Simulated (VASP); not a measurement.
A run of VASP 6.6.1:

Contents of INCAR:

```
PREC = Accurate
ENCUT = 410
EDIFF = 1E-6
ISMEAR = -1
SIGMA = 0.05
LREAL = F
LASPH = T
NELM = 120
ALGO = Normal
ISIF = 2
LWAVE = F
LCHARG = F
GGA = PS
NBANDS = 21
GGA_COMPAT = F
```

File KPOINTS:

```
Automatic mesh
0
Gamma
  6 6 4
```

File POSCAR:

```
Si3Ge
1.0
    2.7163950000      2.7163950000      0.0000000000
   -2.7163950000      2.7163950000      0.0000000000
    0.0000000000      0.0000000000      5.5187298811
Si Ge
3 1
Direct
    0.0000000000      0.0000000000      0.9978790000
    0.5000000000      0.0000000000      0.2428070000
    0.5000000000      0.5000000000      0.4877380000
    0.0000000000      0.5000000000      0.7428090000
```

Potentials or basis: VASP PAW PBE potentials, release 64 (Si, Ge_d).

The run is started by

```sh
$ cat potpaw_PBE.64/Si/POTCAR potpaw_PBE.64/Ge_d/POTCAR > POTCAR
$ mpirun -np 1 vasp_std > vasp.out
```

Hardware: 1 thread of Intel Xeon 8481C, on a shared host.

How long does it take, and how much memory?

Wall time 39 s on 1 thread of Intel Xeon 8481C, on a shared host, peak memory 0.18 GiB. Counts: scf iterations 12, k points 30.
